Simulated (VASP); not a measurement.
# Ho2O (P-3m1) in VASP: single point with PBE

Aim: the single point of Ho2O with PBE.

Everything below comes from runs of VASP 6.6.1. Logs are shortened: lines on timing, memory, paths and dates and some standing lists are left out, and cuts for length are marked.

**1. The cell of the first run**

It takes space group P-3m1 (No. 164, trigonal). The conventional cell has a = 3.499 Å, b = 3.499 Å, c = 5.633 Å, α = 90.00°, β = 90.00°, γ = 120.00°. Ho (site symmetry 3m) has 3 O at 2.42 Å within 3.2 Å. O (site symmetry -3m) has 6 Ho at 2.42 Å within 3.2 Å.

The cell was generated, and may not be a known phase.

**2. Single point, PBE**

INCAR reads:

```
SYSTEM = Ho2O
PREC     = Accurate       ! precision mode
ENCUT    = 600            ! plane-wave cutoff, eV
EDIFF    = 1E-6           ! SCF threshold, eV
ISMEAR   = 0              ! smearing method
SIGMA    = 0.2            ! smearing width, eV
LREAL    = .False.        ! projectors in reciprocal space
LASPH    = .True.         ! aspherical terms in the spheres
NELM     = 200            ! most SCF steps
ALGO     = Normal         ! electronic algorithm
ISIF     = 2              ! what is computed and relaxed
LWAVE    = .False.        ! write WAVECAR
LCHARG   = .False.        ! write CHGCAR
GGA      = PE             ! functional
NBANDS   = 19             ! bands
GGA_COMPAT= .False.      
LMAXMIX  = 6              ! l up to which the mixer works
```

KPOINTS reads:

```
Automatic mesh
0
Gamma
  5 5 5
  0 0 0
```

POSCAR reads:

```
Ho2O
1.0
    3.4988987383      0.0000000000      0.0000000000
   -1.7494493691      3.0301351926      0.0000000000
    0.0000000000      0.0000000000      5.6329176154
Ho O
2 1
Direct
    0.3333333333      0.6666666667      0.7636117467
    0.6666666667      0.3333333333      0.2363882533
    0.0000000000      0.0000000000      0.0000000000
```

Potentials or basis: VASP PAW PBE potentials, release 64 (Ho_3, O), 4f in core.

The run is started by

```
> cat potpaw_PBE.64/Ho_3/POTCAR potpaw_PBE.64/O/POTCAR > POTCAR
> mpirun -np 1 vasp_std > vasp.out
```

OUTCAR:

```text
SYSTEM = Ho2O
   PREC = Accurate
   ENCUT = 600
   EDIFF = 1E-6
   ISMEAR = 0
   LREAL = .False.
   LASPH = .True.
   NELM = 200
   ISIF = 2
   GGA = PE

 ion  position               nearest neighbor table
   1  0.333  0.667  0.764-   3 2.42   3 2.42   3 2.42   2 3.34   2 3.34   2 3.34   2 3.59   2 3.59
                             2 3.59
   2  0.667  0.333  0.236-   3 2.42   3 2.42   3 2.42   1 3.34   1 3.34   1 3.34   1 3.59   1 3.59
                             1 3.59
   3  0.000  0.000  0.000-   1 2.42   2 2.42   1 2.42   2 2.42   2 2.42   1 2.42

  LATTYP: Found a hexagonal cell.
 ALAT       =     3.4988987383
 C/A-ratio  =     1.6099115855

  Lattice vectors:

 A1 = (   3.4988987383,   0.0000000000,   0.0000000000)
 A2 = (  -1.7494493691,   3.0301351926,   0.0000000000)
 A3 = (   0.0000000000,   0.0000000000,   5.6329176154)

Analysis of symmetry for initial positions (statically):
=====================================================================
 Subroutine PRICEL returns:
 Original cell was already a primitive cell.

 Routine SETGRP: Setting up the symmetry group for a
 hexagonal supercell.

 Subroutine GETGRP returns: Found 12 space group operations
 (whereof 12 operations were pure point group operations)
 out of a pool of 24 trial point group operations.

The static configuration has the point symmetry D_3d.

Analysis of symmetry for dynamics (positions and initial velocities):
=====================================================================
 Subroutine PRICEL returns:
 Original cell was already a primitive cell.

 Routine SETGRP: Setting up the symmetry group for a
 hexagonal supercell.

 Subroutine GETGRP returns: Found 12 space group operations
 (whereof 12 operations were pure point group operations)
 out of a pool of 24 trial point group operations.

The dynamic configuration has the point symmetry D_3d.

 Subroutine INISYM returns: Found 12 space group operations
 (whereof 12 operations are pure point group operations),
 and found     1 'primitive' translations

----------------------------------------------------------------------------------------

                                     Primitive cell

  volume of cell :      59.7210

  direct lattice vectors                    reciprocal lattice vectors
     3.498898738  0.000000000  0.000000000     0.285804213  0.165009139  0.000000000
    -1.749449369  3.030135193  0.000000000     0.000000000  0.330018279  0.000000000
     0.000000000  0.000000000  5.632917615     0.000000000  0.000000000  0.177527894

  length of vectors
     3.498898738  3.498898738  5.632917615     0.330018279  0.330018279  0.177527894

  position of ions in fractional coordinates (direct lattice)
     0.333333333  0.666666667  0.763611747
     0.666666667  0.333333333  0.236388253
     0.000000000  0.000000000  0.000000000

  ion indices of the primitive-cell ions
   primitive index   ion index
                 1           1
                 2           2
                 3           3

----------------------------------------------------------------------------------------

 KPOINTS: Automatic mesh

Automatic generation of k-mesh.
 Grid dimensions read from file:
 generate k-points for:    5    5    5

 Generating k-lattice:

  Cartesian coordinates                     Fractional coordinates (reciprocal lattice)
     0.057160843  0.033001828  0.000000000     0.200000000 -0.000000000  0.000000000
     0.000000000  0.066003656  0.000000000     0.000000000  0.200000000  0.000000000
     0.000000000  0.000000000  0.035505579     0.000000000  0.000000000  0.200000000

  Length of vectors
     0.066003656  0.066003656  0.035505579

  Shift w.r.t. Gamma in fractional coordinates (k-lattice)
     0.000000000  0.000000000  0.000000000

 Subroutine IBZKPT returns following result:
 ===========================================

 Found     19 irreducible k-points:

 Following reciprocal coordinates:
            Coordinates               Weight
  0.000000  0.000000  0.000000      1.000000
  0.200000  0.000000  0.000000      6.000000
  0.400000 -0.000000  0.000000      6.000000
  0.200000  0.200000  0.000000      6.000000
  0.400000  0.200000  0.000000      6.000000
  0.000000  0.000000  0.200000      2.000000
[... 11 lines left out ...]
  0.200000  0.200000  0.400000     12.000000
  0.400000  0.200000  0.400000     12.000000
   k-points           NKPTS =     19   k-points in BZ     NKDIM =     19   number of bands    NBANDS=     19
   number of dos      NEDOS =    301   number of ions     NIONS =      3
   total plane-waves  NPLWV =  37632
   dimension x,y,z NGX =    28 NGY =   28 NGZ =   48
   dimension x,y,z NGXF=    56 NGYF=   56 NGZF=   96
   ions per type =               2   1
   NGX,Y,Z   is equivalent  to a cutoff of  13.30, 13.30, 14.17 a.u.
   NGXF,Y,Z  is equivalent  to a cutoff of  26.61, 26.61, 28.33 a.u.
 SYSTEM =  Ho2O
   PREC   = accura    normal or accurate (medium, high low for compatibility)
   ISTART =      0    job   : 0-new  1-cont  2-samecut
   ICHARG =      2    charge: 1-file 2-atom 10-const
   ISPIN  =      1    spin polarized calculation?
   LNONCOLLINEAR =      F non collinear calculations
   LSORBIT =      F    spin-orbit coupling
   LASPH  =      T    aspherical Exc in radial PAW
   ENCUT  =  600.0 eV  44.10 Ry    6.64 a.u.   6.99  6.99 11.25*2*pi/ulx,y,z
   NELM   =    200;   NELMIN=  2; NELMDL= -5     # of ELM steps
   EDIFF  = 0.1E-05   stopping-criterion for ELM
   LREAL  =      F    real-space projection
   EDIFFG = 0.1E-04   stopping-criterion for IOM
   NSW    =      0    number of steps for IOM
   IBRION =     -1    ionic relax: 0-MD 1-quasi-New 2-CG
   NFREE  =      0    steps in history (QN), initial steepest desc. (CG)
   ISIF   =      2    stress and relaxation
   ISYM   =      2    0-nonsym 1-usesym 2-fastsym
   POTIM  = 0.5000    time-step for ionic-motion
   TEBEG  =    0.0;   TEEND  =   0.0 temperature during run
   PSTRESS=    0.0 pullay stress
   NELECT =      24.0000    total number of electrons
   NUPDOWN=      -1.0000    fix difference up-down
   EMIN   =  10.00;   EMAX   =-10.00  energy-range for DOS
   EFERMI =   0.00;   METHOD = LEGACY
   ISMEAR =     0;   SIGMA  =   0.20  broadening in eV -4-tet -1-fermi 0-gaus
   EFERMI_NEDOS =   21; number of points for ismear=-14 and -15
   IALGO  =     38    algorithm
   IMIX   =      4    mixing-type and parameters
     AMIX     =   0.40;   BMIX     =  1.00
     AMIX_MAG =   1.60;   BMIX_MAG =  1.00
  volume/ion in A,a.u.               =      19.91       134.34
  Fermi-wavevector in a.u.,A,eV,Ry     =   1.208100  2.282978 19.857789  1.459506
  Thomas-Fermi vector in A             =   2.343718
   LORBIT       =      0    0 simple, 1 ext, 2 COOP (PROOUT), +10 PAW based schemes
   GGA     = PE    functional components
   LHFCALC =     F    Hartree Fock is set to
   AEXX    =    0.0000 exact exchange contribution
   IVDW    =     0    specifies the selected vdW correction
   LEPSILON=     F    determine dielectric tensor
   LRPA    =     F    only Hartree local field effects (RPA)
 non-spin polarized calculation
 Gauss-broadening in eV      SIGMA  =   0.20
  energy-cutoff  :      600.00
  volume of cell :       59.72
 maximum number of plane-waves:      2009
 NGX is ok and might be reduce to    28
   NGX = 13   NGY = 13   NGZ = 23

 number of electron      24.0000007 magnetization

 Free energy of the ion-electron system (eV)
  ---------------------------------------------------
  ext. energy  EPLUGINS =         0.00000000
  ---------------------------------------------------
  free energy    TOTEN  =       -19.42405783 eV

  energy without entropy =      -19.35927874  energy(sigma->0) =      -19.39166828

 E-fermi :   4.1530     XC(G=0): -10.6896

 val. band max:        4.1377252436   @ k =   0.4000   0.2000   0.4000
 cond. band min:       4.1689328493   @ k =   0.4000  -0.0000   0.2000
 fundamental gap:      0.0312076058
 Fermi energy:         4.1530059895

 k-point     1 :       0.0000    0.0000    0.0000
  band No.  band energies     occupation
      1     -20.4958      2.00000
      2     -19.5067      2.00000
      3     -19.5067      2.00000
      4     -19.4092      2.00000
      5     -19.4070      2.00000
      6     -19.4070      2.00000
[... 11 lines left out ...]
     18       7.5448      0.00000
     19       7.8056      0.00000

 k-point     2 :       0.2000    0.0000    0.0000
  band No.  band energies     occupation
      1     -20.3929      2.00000
      2     -19.7574      2.00000
      3     -19.6171      2.00000
      4     -19.5830      2.00000
      5     -19.4415      2.00000
      6     -19.4247      2.00000
[... 11 lines left out ...]
     18       8.1956      0.00000
     19       8.6119      0.00000

 k-point     3 :       0.4000   -0.0000    0.0000
  band No.  band energies     occupation
      1     -20.3750      2.00000
      2     -20.0102      2.00000
      3     -19.8245      2.00000
      4     -19.6892      2.00000
      5     -19.5476      2.00000
      6     -19.4682      2.00000
[... 11 lines left out ...]
     18       9.7816      0.00000
     19      10.3720      0.00000

 k-point     4 :       0.2000    0.2000    0.0000
  band No.  band energies     occupation
      1     -20.3136      2.00000
      2     -19.8966      2.00000
      3     -19.8950      2.00000
      4     -19.6369      2.00000
      5     -19.5572      2.00000
      6     -19.5015      2.00000
[... 297 lines left out ...]
     18       8.7369      0.00000
     19       9.9249      0.00000

 k-point    18 :       0.2000    0.2000    0.4000
  band No.  band energies     occupation
      1     -20.3390      2.00000
      2     -19.9873      2.00000
      3     -19.7708      2.00000
      4     -19.6315      2.00000
      5     -19.5667      2.00000
      6     -19.5017      2.00000
[... 11 lines left out ...]
     18       9.3191      0.00000
     19       9.6543      0.00000

 k-point    19 :       0.4000    0.2000    0.4000
  band No.  band energies     occupation
      1     -20.3546      2.00000
      2     -20.0837      2.00000
      3     -19.8939      2.00000
      4     -19.7275      2.00000
      5     -19.5556      2.00000
      6     -19.5184      2.00000
[... 11 lines left out ...]
     18       9.4018      0.00000
     19      10.6075      0.00000

------------------------ aborting loop because EDIFF is reached ----------------------------------------

  FORCE on cell =-STRESS in cart. coord.  units (eV):
  Direction    XX          YY          ZZ          XY          YZ          ZX
  --------------------------------------------------------------------------------------
  -------------------------------------------------------------------------------------
  Total        0.3687355      0.3687355      0.3322571      0.0000000      0.0000000      0.0000000
  in kB        9.8923336      9.8923336      8.9137011      0.0000000      0.0000000      0.0000000
  external PRESSURE =       9.5661228 kB  Pullay stress =       0.0000000 kB

 VOLUME and BASIS-vectors are now :
 -----------------------------------------------------------------------------
  energy-cutoff  :      600.00
  volume of cell :       59.72
      direct lattice vectors                 reciprocal lattice vectors
     3.498898738  0.000000000  0.000000000     0.285804213  0.165009139  0.000000000
    -1.749449369  3.030135193  0.000000000     0.000000000  0.330018279  0.000000000
     0.000000000  0.000000000  5.632917615     0.000000000  0.000000000  0.177527894

 POSITION                                       TOTAL-FORCE (eV/Angst)
 -----------------------------------------------------------------------------------
     -0.00000      2.02009      4.30136         0.000000     -0.000000     -0.061037
      1.74945      1.01005      1.33156        -0.000000      0.000000      0.061037
      0.00000      0.00000      0.00000        -0.000000      0.000000      0.000000
 -----------------------------------------------------------------------------------
    total drift:                               -0.000000      0.000000      0.000000

  FREE ENERGIE OF THE ION-ELECTRON SYSTEM (eV)
  ---------------------------------------------------
  free  energy   TOTEN  =       -19.4240578261 eV

  energy  without entropy=      -19.3592787376  energy(sigma->0) =      -19.39166828
```

It took 53 s on 1 thread of Intel Xeon 8259CL, shared host; peak memory 0.2 GiB.

What came out:

```yaml
Free_energy: -19.4241 eV
Pressure: 1.0 GPa
Largest_force: 0.061 eV/Å
Band_gap_on_the_k_mesh: zero (bands 12 and 13 overlap by 0.75 eV)
```

Forces in eV/Å, atoms in the order of the input:
```
Ho   0.000  0.000 -0.061
Ho   0.000  0.000  0.061
O    0.000  0.000  0.000
```

Caveat: the k points lie up to 0.41 Å⁻¹ apart, too coarse for converged energies and pressures of a metal; spin-orbit coupling is left out, which moves the levels of the heavy elements; the 4f electrons are frozen in the core, so they carry no moment and show no levels; the run has no spin polarisation.

The gap in the log of VASP goes by the Fermi energy; the results here count the filled bands.